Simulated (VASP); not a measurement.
Here is a VASP 6.6.1 calculation.

Contents of INCAR:

```
PREC     = Accurate       # precision mode
ENCUT    = 520            # plane-wave cutoff, eV
EDIFF    = 1E-6           # SCF threshold, eV
ISMEAR   = -1             # smearing method
SIGMA    = 0.02           # smearing width, eV
LREAL    = Auto         
LASPH    = T              # aspherical terms in the spheres
NELM     = 80             # most SCF steps
ALGO     = Normal         # electronic algorithm
ISIF     = 2              # what is computed and relaxed
LWAVE    = F              # write WAVECAR
LCHARG   = T              # write CHGCAR
GGA      = PE             # functional
IVDW     = 12             # dispersion correction
LELF     = T              # ELF
LVHAR    = T            
NBANDS   = 82             # bands
```

The input KPOINTS:

```
Automatic mesh
0
Gamma
  1 1 1
```

The input POSCAR:

```
CO2
1.0
    8.8211610000      0.0000000000      0.0000000000
    0.0000000000      8.8211610000      0.0000000000
    0.0000000000      0.0000000000      8.8211610000
C O
8 16
Direct
    0.1256977398      1.0031786065      0.8573361262
   -0.0303474792      0.6411174221      0.7443691369
    0.7466477485      0.2574150954      0.7021751445
    0.4432749839      0.0464111243      0.6045916178
    0.4867726595      0.8196993570      0.0800348163
    0.0184329478      0.0407996181      0.3479133869
    0.7382134846      0.2021389248      0.1149508551
    0.3153666507      0.5483178461      0.5505057668
    0.1282824336      1.0794044004      0.9620162244
    0.1483591559      0.9299796251      0.7468518033
   -0.0146692709      0.6138761100      0.8725722158
   -0.0367865409      0.6462187914      0.6119489260
    0.6753192692      0.3624692940      0.7344044622
    0.8105735742      0.1376802895      0.6812481940
    0.4791206056      0.0709997244      0.7289289925
    0.3861623204      0.0212216963      0.4848001301
    0.3694638382      0.7714177306      0.0412077276
    0.6021656333      0.8787845500      0.1138625630
    0.0489277999     -0.0869840149      0.3601226641
   -0.0159842905      0.1668261128      0.3547378854
    0.6658760678      0.2103464612      0.2220682742
    0.8075467617      0.1682658326      0.0073573082
    0.3253880073      0.6566482575      0.4750508465
    0.3200145650      0.4356796118      0.6210633725
```

Potentials or basis: VASP PAW PBE potentials, release 64 (C, O).

Launch:

```bash
$ cat potpaw_PBE.64/C/POTCAR potpaw_PBE.64/O/POTCAR > POTCAR
$ mpirun -np 1 vasp_gam > vasp.out
```

Q: What does it give for the largest force?

A: 4.931 eV/Å.

Q: Estimate the pressure.

A: 1.1 GPa.

Q: Predict the dispersion energy per atom.

A: -0.035 eV.

Stress tensor (GPa, compression positive):
```
 0.29 -0.17 -0.55
-0.17  1.05  0.35
-0.55  0.35  2.11
```

Caveat: the k points lie up to 0.71 Å⁻¹ apart.

Cost: the PBE+D3(BJ) single point behind this (24 atoms in its input) took 2.5 min of wall time on one MPI rank of AMD EPYC 7R13 (Zen 3). The host was shared with other jobs.
